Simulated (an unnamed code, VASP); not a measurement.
Cs2Co: VASP beside the unnamed code

The input INCAR:

```
SYSTEM = Cs2Co
PREC = Accurate
ENCUT = 520
EDIFF = 1E-6
ISMEAR = 0
SIGMA = 0.1
LREAL = .False.
LASPH = .True.
NELM = 150
ALGO = Normal
ISIF = 2
LWAVE = .False.
LCHARG = .False.
ISPIN = 2
MAGMOM = 0 0 0 0 3 3
LORBIT = 11
LMAXMIX = 4
GGA = PE
NBANDS = 40
```

Contents of KPOINTS:

```
regular mesh
0
Gamma
  4 4 4
  0 0 0
```

POSCAR

```
Cs2Co
1.0
    0.0000000000      4.6696770041      4.6696770041
    4.6696770041      0.0000000000      4.6696770041
    4.6696770041      4.6696770041      0.0000000000
Cs Co
4 2
Direct
    0.6250000000      0.6250000000      0.6250000000
    0.1250000000      0.6250000000      0.6250000000
    0.6250000000      0.6250000000      0.1250000000
    0.6250000000      0.1250000000      0.6250000000
    0.0000000000      0.0000000000      0.0000000000
    0.2500000000      0.2500000000      0.2500000000
```

Input for the unnamed code:

```yaml
crystal:
  lattice:
    - [0.0, 4.6696770041, 4.6696770041]
    - [4.6696770041, 0.0, 4.6696770041]
    - [4.6696770041, 4.6696770041, 0.0]
  atoms:
    - { symbol: Cs, position: [0.625, 0.625, 0.625] }
    - { symbol: Cs, position: [0.125, 0.625, 0.625] }
    - { symbol: Cs, position: [0.625, 0.625, 0.125] }
    - { symbol: Cs, position: [0.625, 0.125, 0.625] }
    - { symbol: Co, position: [0.0, 0.0, 0.0], spin: 3.0 }
    - { symbol: Co, position: [0.25, 0.25, 0.25], spin: 3.0 }
basis:
  ecutwfc: 420
kpoints:
  mp_grid: { grid: [4, 4, 4] }
hamiltonian:
  xc: pbe
scf:
  occupations: { method: gaussian, width: 0.1 }
  lower_state_search: "off"
output:
  forces: true
  stress: true
  eigenvalues: true
  populations: true
magnetization:
  spin_polarized: true
```

Alike in both runs: task single point; functional PBE; k mesh 4 × 4 × 4; occupations gaussian, width 0.1 eV; collinear spin.

|  | VASP | unnamed code |
| --- | --- | --- |
| version | VASP 6.6.1 | unnamed code |
| potentials or method | VASP PAW PBE potentials, release 64 (Cs_sv, Co) | scalar-relativistic, plane waves, PAW |
| plane-wave cutoff (eV) | 520 | 420 |
| valence electrons in the cell | 54 | 70 |

VASP gave:

- gap on the k mesh at the Fermi level (eV): none
- pressure (GPa): 6.1
- net moment per atom (μB): 0.67
- size of the moment on the site where the two differ most (μB): 1.98

Task: What did the unnamed code give for the same quantities?

Result: gap on the k mesh at the Fermi level (eV): none; pressure (GPa): 5.1; net moment per atom (μB): 0.51; size of the moment on the site where the two differ most (μB): 1.90.

The net moments are unlike, so the other rows may belong to different states. Site moments also hang on the region over which each program counts them. A gap of «none» marks a metal or a gap that the smearing closes. VASP's potentials hold 54 valence electrons a cell and the unnamed code's 70, so a difference there can come from the potentials and not from the codes.

Neither program's run includes spin-orbit coupling.

Cost of the runs:

|  | VASP | unnamed code |
| --- | --- | --- |
| wall time | not given | 21 s |
| run on | 1 core | 1 thread |
| processor | AMD EPYC 9R14 (Zen 4) | Arm Neoverse V1 |
| launch command | `mpirun -np 1 vasp_std > vasp.out` | `dft run input.yaml --threads 1 --pin off --max-ram 2560MiB --backend cpu --events-out ev --progress --plain --runs-dir out` |

Each run was timed once on a host shared with other jobs, which can slow it. A time includes anything else that the run computed. The unnamed code was a development build.
